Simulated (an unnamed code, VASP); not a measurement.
This is a calculation of Ge for the unnamed code.

Contents of input:

```
crystal:
  lattice:
    - [1.397149, -2.600516, 0.0]
    - [1.397149, 2.600516, 0.0]
    - [0.0, 0.0, 2.698231]
  atoms:
    - { symbol: Ge, position: [0.5, 0.5, 0.0] }
hamiltonian:
  xc: pbe0
  pseudopotentials: { kind: paw }
kpoints:
  mp_grid: { grid: [6, 6, 5] }
scf:
  occupations: { method: fermi_dirac, width: 0.05 }
output:
  forces: true
  stress: true
  eigenvalues: true
```

Problem. Set up the same calculation for VASP 6.6.1. Potentials there: VASP PAW PBE potentials, release 64 (Ge_d).

Solution. As run (the cutoff follows the program's own potentials):

Contents of POSCAR:

```
Ge
1.0
    1.3971490000     -2.6005160000      0.0000000000
    1.3971490000      2.6005160000      0.0000000000
    0.0000000000      0.0000000000      2.6982310000
Ge
1
Direct
    0.5000000000      0.5000000000      0.0000000000
```

Contents of INCAR.step1:

```
PREC = Accurate
ENCUT = 520
EDIFF = 1E-5
ISMEAR = -1
SIGMA = 0.05
LREAL = False
LASPH = True
NELM = 60
ALGO = Normal
ISIF = 2
LWAVE = True
LCHARG = False
GGA = PE
NBANDS = 13
```

Contents of INCAR.step2:

```
PREC = Accurate
ENCUT = 520
EDIFF = 1E-7
ISMEAR = -1
SIGMA = 0.05
LREAL = False
LASPH = True
NELM = 60
ALGO = Normal
ISIF = 2
LWAVE = False
LCHARG = False
GGA = PE
LHFCALC = True
AEXX = 0.25
PRECFOCK = Normal
ISTART = 1
NBANDS = 13
```

Contents of KPOINTS:

```
Automatic mesh
0
Gamma
  6 6 5
```

Potentials or basis: VASP PAW PBE potentials, release 64 (Ge_d).

Command:

```sh
$ cat potpaw_PBE.64/Ge_d/POTCAR > POTCAR
$ cp INCAR.step1 INCAR
$ mpirun -np 1 vasp_std > vasp.out
$ cp INCAR.step2 INCAR
$ mpirun -np 1 vasp_std > vasp.out
```

Both were run:

|  | VASP | unnamed code | unnamed code less VASP |
| --- | --- | --- | --- |
| gap on the k mesh at the Fermi level (eV) | none | none | - |
| pressure (GPa) | -0.8 | -0.7 | +0.06 |
| traceless stress, the component that is largest in VASP (GPa) | -10.41 | -10.36 | +0.053 |

A gap of «none» marks a metal or a gap that the smearing closes.

The k mesh is coarse, so the values compare programs but aren't converged.

How long it took:

- unnamed code: 13 s of wall time on 1 NVIDIA H100 GPU, with 2 threads of an AMD EPYC 7R13 (Zen 3).

Each time is that of a single run on a shared host, so it is rough. A run may also have computed things that aren't shown. The unnamed code was a development build. These times show the scale of the cost.
